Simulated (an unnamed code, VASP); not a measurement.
Two plane-wave programs on TiCo3

```
Ti Co
1.0
    -2.30419    2.30419    2.30419
     2.30419   -2.30419    2.30419
     2.30419    2.30419   -2.30419
Ti Co
1 3
Direct
  0.00000 0.00000 0.00000
  0.00000 0.50000 0.50000
  0.50000 0.00000 0.50000
  0.50000 0.50000 0.00000
```

Alike in both runs: task single point; functional PBE; k mesh 6 × 6 × 6; occupations gaussian, width 0.1 eV; collinear spin.

```csv
,VASP,unnamed code
version,VASP 6.6.1,unnamed code
potentials or method,"VASP PAW PBE potentials, release 64 (Ti_sv, Co), cutoff 520 eV","scalar-relativistic, plane waves, PAW"
valence electrons in the cell,39,63
```

```tsv
	VASP	unnamed code	unnamed code less VASP
gap on the k mesh at the Fermi level (eV)	none	none	-
pressure (GPa)	10.6	11.2	+0.58
net moment per atom (μB)	0.56	0.57	+0.004
size of the moment on the site where the two differ most (μB)	0.33	0.27	-0.061
```

Site moments also hang on the region over which each program counts them. A gap of «none» marks a metal or a gap that the smearing closes. VASP's potentials hold 39 valence electrons a cell and the unnamed code's 63, so a difference there can come from the potentials and not from the codes.

How long it took:

|  | VASP | unnamed code |
| --- | --- | --- |
| wall time | not given | 4.7 s |
| run on | 1 core | 1 thread |
| processor | AMD EPYC 7R43 (Zen 3) | Intel Xeon Platinum 8488C (Sapphire Rapids) |
| launch command | `mpirun -np 1 vasp_std > vasp.out` | `dft run input.yaml --threads 1 --pin off --max-ram 2560MiB --backend cpu --events-out ev --progress --plain --runs-dir out` |

Each run was timed once on a shared host, so it is rough. A run may also have computed things that aren't shown. The unnamed code was a development build.
